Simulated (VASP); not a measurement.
# Ge (Cmmm) in VASP: further runs

The runs below take Ge through single point, with PBEsol.

All numbers are computed with VASP 6.6.1; they aren't measurements. Logs are shortened: lines on timing, memory, paths and dates and some standing lists are left out, and cuts for length are marked.

### 1 The cell of the first run

Symmetry: Cmmm, No. 65, orthorhombic system. The conventional cell has a = 2.803 Å, b = 5.108 Å, c = 2.572 Å, α = 90.00°, β = 90.00°, γ = 90.00°. Within 3.4 Å of Ge (site symmetry mmm) lie 8 Ge at 2.57 to 2.91 Å.

### 2 Single point, PBEsol

File INCAR:

```
PREC     = Accurate       # precision mode
ENCUT    = 520            # plane-wave cutoff, eV
EDIFF    = 1E-6           # SCF threshold, eV
ISMEAR   = 0              # smearing method
SIGMA    = 0.15           # smearing width, eV
LREAL    = False          # projectors in reciprocal space
LASPH    = True           # aspherical terms in the spheres
NELM     = 100            # most SCF steps
ALGO     = Normal         # electronic algorithm
ISIF     = 2              # what is computed and relaxed
LWAVE    = False          # write WAVECAR
LCHARG   = True           # write CHGCAR
GGA      = PS             # functional
LELF     = True           # ELF
LVHAR    = True         
NBANDS   = 13             # bands
```

File KPOINTS:

```
regular mesh
0
Gamma
  28 28 26
```

File POSCAR:

```
Ge
1.0
    1.4015477716     -2.5540192464      0.0000000000
    1.4015477716      2.5540192464      0.0000000000
    0.0000000000      0.0000000000      2.5717766702
Ge
1
Direct
    0.5000000000      0.5000000000      0.0000000000
```

Potentials or basis: VASP PAW PBE potentials, release 64 (Ge_d).

Started as:

```bash
$ cat potpaw_PBE.64/Ge_d/POTCAR > POTCAR
$ mpirun -np 1 vasp_std > vasp.out
```

OUTCAR:

```text
PREC = Accurate
   ENCUT = 520
   EDIFF = 1E-6
   ISMEAR = 0
   LREAL = False
   LASPH = True
   NELM = 100
   ISIF = 2
   GGA = PS

 ion  position               nearest neighbor table
   1  0.500  0.500  0.000-

  LATTYP: Found a base centered orthorhombic cell.
 ALAT       =     2.8030955432
 B/A-ratio  =     1.8222848326
 C/A-ratio  =     0.9174773498

  Lattice vectors:

 A1 = (   1.4015477716,  -2.5540192464,   0.0000000000)
 A2 = (   1.4015477716,   2.5540192464,   0.0000000000)
 A3 = (   0.0000000000,   0.0000000000,   2.5717766702)

Analysis of symmetry for initial positions (statically):
=====================================================================
 Subroutine PRICEL returns:
 Original cell was already a primitive cell.

 Routine SETGRP: Setting up the symmetry group for a
 base centered orthorhombic supercell.

 Subroutine GETGRP returns: Found  8 space group operations
 (whereof  8 operations were pure point group operations)
 out of a pool of  8 trial point group operations.

The static configuration has the point symmetry D_2h.

Analysis of symmetry for dynamics (positions and initial velocities):
=====================================================================
 Subroutine PRICEL returns:
 Original cell was already a primitive cell.

 Routine SETGRP: Setting up the symmetry group for a
 base centered orthorhombic supercell.

 Subroutine GETGRP returns: Found  8 space group operations
 (whereof  8 operations were pure point group operations)
 out of a pool of  8 trial point group operations.

The dynamic configuration has the point symmetry D_2h.

 Subroutine INISYM returns: Found  8 space group operations
 (whereof  8 operations are pure point group operations),
 and found     1 'primitive' translations

----------------------------------------------------------------------------------------

                                     Primitive cell

  volume of cell :      18.4118

  direct lattice vectors                    reciprocal lattice vectors
     1.401547772 -2.554019246  0.000000000     0.356748453 -0.195769864  0.000000000
     1.401547772  2.554019246  0.000000000     0.356748453  0.195769864  0.000000000
     0.000000000  0.000000000  2.571776670     0.000000000  0.000000000  0.388836251

  length of vectors
     2.913305763  2.913305763  2.571776670     0.406934022  0.406934022  0.388836251

  position of ions in fractional coordinates (direct lattice)
     0.500000000  0.500000000  0.000000000

  ion indices of the primitive-cell ions
   primitive index   ion index
                 1           1

----------------------------------------------------------------------------------------

 KPOINTS: regular mesh

Automatic generation of k-mesh.
 Grid dimensions read from file:
 generate k-points for:   28   28   26

 Generating k-lattice:

  Cartesian coordinates                     Fractional coordinates (reciprocal lattice)
     0.012741016 -0.006991781  0.000000000     0.035714286  0.000000000  0.000000000
     0.012741016  0.006991781  0.000000000     0.000000000  0.035714286  0.000000000
     0.000000000  0.000000000  0.014955240     0.000000000  0.000000000  0.038461538

  Length of vectors
     0.014533358  0.014533358  0.014955240

  Shift w.r.t. Gamma in fractional coordinates (k-lattice)
     0.000000000  0.000000000  0.000000000

 Subroutine IBZKPT returns following result:
 ===========================================

 Found   2954 irreducible k-points:

 Following reciprocal coordinates:
            Coordinates               Weight
  0.000000  0.000000  0.000000      1.000000
  0.035714  0.000000  0.000000      4.000000
  0.071429  0.000000  0.000000      4.000000
  0.107143  0.000000  0.000000      4.000000
  0.142857 -0.000000  0.000000      4.000000
  0.178571  0.000000  0.000000      4.000000
[... 16 lines left out ...]
  0.285714  0.035714  0.000000      4.000000
  0.321429  0.035714  0.000000      4.000000
 [... further k-points ...]
   k-points           NKPTS =   2954   k-points in BZ     NKDIM =   2954   number of bands    NBANDS=     13
   number of dos      NEDOS =    301   number of ions     NIONS =      1
   total plane-waves  NPLWV =  11520
   dimension x,y,z NGX =    24 NGY =   24 NGZ =   20
   dimension x,y,z NGXF=    48 NGYF=   48 NGZF=   40
   ions per type =               1
   NGX,Y,Z   is equivalent  to a cutoff of  13.70, 13.70, 12.93 a.u.
   NGXF,Y,Z  is equivalent  to a cutoff of  27.39, 27.39, 25.86 a.u.
 SYSTEM =  unknown system
   PREC   = accura    normal or accurate (medium, high low for compatibility)
   ISTART =      0    job   : 0-new  1-cont  2-samecut
   ICHARG =      2    charge: 1-file 2-atom 10-const
   ISPIN  =      1    spin polarized calculation?
   LNONCOLLINEAR =      F non collinear calculations
   LSORBIT =      F    spin-orbit coupling
   LASPH  =      T    aspherical Exc in radial PAW
   ENCUT  =  520.0 eV  38.22 Ry    6.18 a.u.   5.42  5.42  4.78*2*pi/ulx,y,z
   NELM   =    100;   NELMIN=  2; NELMDL= -5     # of ELM steps
   EDIFF  = 0.1E-05   stopping-criterion for ELM
   LREAL  =      F    real-space projection
   EDIFFG = 0.1E-04   stopping-criterion for IOM
   NSW    =      0    number of steps for IOM
   IBRION =     -1    ionic relax: 0-MD 1-quasi-New 2-CG
   NFREE  =      0    steps in history (QN), initial steepest desc. (CG)
   ISIF   =      2    stress and relaxation
   ISYM   =      2    0-nonsym 1-usesym 2-fastsym
   POTIM  = 0.5000    time-step for ionic-motion
   TEBEG  =    0.0;   TEEND  =   0.0 temperature during run
   PSTRESS=    0.0 pullay stress
   NELECT =      14.0000    total number of electrons
   NUPDOWN=      -1.0000    fix difference up-down
   EMIN   =  10.00;   EMAX   =-10.00  energy-range for DOS
   EFERMI =   0.00;   METHOD = LEGACY
   ISMEAR =     0;   SIGMA  =   0.15  broadening in eV -4-tet -1-fermi 0-gaus
   EFERMI_NEDOS =   21; number of points for ismear=-14 and -15
   IALGO  =     38    algorithm
   IMIX   =      4    mixing-type and parameters
     AMIX     =   0.40;   BMIX     =  1.00
     AMIX_MAG =   1.60;   BMIX_MAG =  1.00
  volume/ion in A,a.u.               =      18.41       124.25
  Fermi-wavevector in a.u.,A,eV,Ry     =   1.494236  2.823696 30.378271  2.232740
  Thomas-Fermi vector in A             =   2.606534
   LORBIT       =      0    0 simple, 1 ext, 2 COOP (PROOUT), +10 PAW based schemes
   GGA     = PS    functional components
   LHFCALC =     F    Hartree Fock is set to
   AEXX    =    0.0000 exact exchange contribution
   IVDW    =     0    specifies the selected vdW correction
   LEPSILON=     F    determine dielectric tensor
   LRPA    =     F    only Hartree local field effects (RPA)
 non-spin polarized calculation
 Gauss-broadening in eV      SIGMA  =   0.15
  energy-cutoff  :      520.00
  volume of cell :       18.41
 maximum number of plane-waves:       513
 NGX is ok and might be reduce to    24

 number of electron      14.0000005 magnetization

 Free energy of the ion-electron system (eV)
  ---------------------------------------------------
  ext. energy  EPLUGINS =         0.00000000
  ---------------------------------------------------
  free energy    TOTEN  =        -4.74124417 eV

  energy without entropy =       -4.73703175  energy(sigma->0) =       -4.73913796

 E-fermi :   6.7740     XC(G=0): -11.5037

 val. band max:        6.7738103363   @ k =   0.2500   0.2143   0.1154
 cond. band min:       6.7796896203   @ k =   0.5000   0.2500   0.2308
 fundamental gap:      0.0058792840
 Fermi energy:         6.7740049839

 k-point     1 :       0.0000    0.0000    0.0000
  band No.  band energies     occupation
      1     -17.9998      2.00000
      2     -17.8772      2.00000
      3     -17.8385      2.00000
      4     -17.7013      2.00000
      5     -17.6891      2.00000
      6      -6.6415      2.00000
      7      13.9836      0.00000
      8      14.8803      0.00000
      9      15.0174      0.00000
     10      17.7430      0.00000
     11      19.7006      0.00000
     12      21.3068      0.00000
     13      21.8846      0.00000

 k-point     2 :       0.0357    0.0000    0.0000
  band No.  band energies     occupation
      1     -17.9989      2.00000
      2     -17.8758      2.00000
      3     -17.8387      2.00000
      4     -17.7016      2.00000
      5     -17.6897      2.00000
      6      -6.6104      2.00000
      7      13.8362      0.00000
      8      14.6897      0.00000
      9      14.9109      0.00000
     10      17.8944      0.00000
     11      19.7259      0.00000
     12      20.6135      0.00000
     13      22.0358      0.00000

 k-point     3 :       0.0714    0.0000    0.0000
  band No.  band energies     occupation
      1     -17.9964      2.00000
      2     -17.8719      2.00000
      3     -17.8388      2.00000
      4     -17.7022      2.00000
      5     -17.6914      2.00000
      6      -6.5169      2.00000
      7      13.3385      0.00000
      8      14.0113      0.00000
      9      15.0023      0.00000
     10      18.1149      0.00000
     11      19.3501      0.00000
     12      20.5971      0.00000
     13      22.5164      0.00000

 k-point     4 :       0.1071    0.0000    0.0000
  band No.  band energies     occupation
      1     -17.9926      2.00000
      2     -17.8663      2.00000
      3     -17.8380      2.00000
      4     -17.7035      2.00000
      5     -17.6940      2.00000
      6      -6.3612      2.00000
      7      12.3908      0.00000
      8      13.4255      0.00000
      9      15.1538      0.00000
     10      17.9143      0.00000
     11      19.1473      0.00000
     12      21.1687      0.00000
     13      23.2522      0.00000

 k-point     5 :       0.1429   -0.0000    0.0000
  band No.  band energies     occupation
      1     -17.9876      2.00000
      2     -17.8614      2.00000
      3     -17.8344      2.00000
      4     -17.7055      2.00000
      5     -17.6971      2.00000
      6      -6.1433      2.00000
      7      11.2096      0.00000
      8      12.9167      0.00000
      9      15.3638      0.00000
     10      17.3311      0.00000
     11      19.3700      0.00000
     12      21.9460      0.00000
     13      24.1676      0.00000
[... 257 lines left out ...]
 k-point    22 :       0.2500    0.0357    0.0000
  band No.  band energies     occupation
      1     -17.9683      2.00000
      2     -17.8604      2.00000
      3     -17.7903      2.00000
      4     -17.7213      2.00000
      5     -17.7060      2.00000
      6      -4.8560      2.00000
      7       6.7902      0.87843
      8      11.2804      0.00000
      9      15.5773      0.00000
     10      16.5544      0.00000
     11      20.6909      0.00000
     12      24.5161      0.00000
     13      28.9309      0.00000

 k-point    23 :       0.2857    0.0357    0.0000
  band No.  band energies     occupation
      1     -17.9646      2.00000
      2     -17.8615      2.00000
      3     -17.7750      2.00000
      4     -17.7268      2.00000
      5     -17.7074      2.00000
      6      -4.3644      2.00000
      7       5.6122      2.00000
      8      10.8888      0.00000
      9      15.2381      0.00000
     10      16.9797      0.00000
     11      21.1749      0.00000
     12      25.6350      0.00000
     13      28.6653      0.00000

 k-point    24 :       0.3214    0.0357    0.0000
  band No.  band energies     occupation
      1     -17.9619      2.00000
      2     -17.8618      2.00000
      3     -17.7608      2.00000
      4     -17.7319      2.00000
      5     -17.7087      2.00000
      6      -3.8196      2.00000
      7       4.4879      2.00000
      8      10.5494      0.00000
      9      14.9653      0.00000
     10      17.4265      0.00000
     11      21.7038      0.00000
     12      26.6612      0.00000
     13      27.6596      0.00000

 [... further k-points ...]

------------------------ aborting loop because EDIFF is reached ----------------------------------------

  FORCE on cell =-STRESS in cart. coord.  units (eV):
  Direction    XX          YY          ZZ          XY          YZ          ZX
  --------------------------------------------------------------------------------------
  -------------------------------------------------------------------------------------
  Total       -0.2186708     -0.3853424      0.6116685      0.0000000      0.0000000      0.0000000
  in kB      -19.0285630    -33.5322033     53.2269288      0.0000000      0.0000000      0.0000000
  external PRESSURE =       0.2220542 kB  Pullay stress =       0.0000000 kB

 VOLUME and BASIS-vectors are now :
 -----------------------------------------------------------------------------
  energy-cutoff  :      520.00
  volume of cell :       18.41
      direct lattice vectors                 reciprocal lattice vectors
     1.401547772 -2.554019246  0.000000000     0.356748453 -0.195769864  0.000000000
     1.401547772  2.554019246  0.000000000     0.356748453  0.195769864  0.000000000
     0.000000000  0.000000000  2.571776670     0.000000000  0.000000000  0.388836251

 POSITION                                       TOTAL-FORCE (eV/Angst)
 -----------------------------------------------------------------------------------
      1.40155      0.00000      0.00000         0.000000     -0.000000      0.000000
 -----------------------------------------------------------------------------------
    total drift:                               -0.000000     -0.000000     -0.000000

  FREE ENERGIE OF THE ION-ELECTRON SYSTEM (eV)
  ---------------------------------------------------
  free  energy   TOTEN  =        -4.7412441681 eV

  energy  without entropy=       -4.7370317531  energy(sigma->0) =       -4.73913796
```

Run time: 2.9 min. Hardware: 1 thread of Intel Xeon 6975P-C (Granite Rapids), shared host; peak memory 0.7 GiB.

Results:

- Free energy: -4.7412 eV
- Pressure: 0.0 GPa
- Band gap on the k mesh: zero (bands 7 and 8 overlap by 10.62 eV)

Stress tensor (GPa, compression positive):
```
-1.90  0.00  0.00
 0.00 -3.35  0.00
 0.00  0.00  5.32
```

Caveat: the stress differs along the axes, from -3 to 5 GPa; the PAW data sets were made with another functional, which shifts forces and pressure a little.

(Part 1 of 2 ends here.)
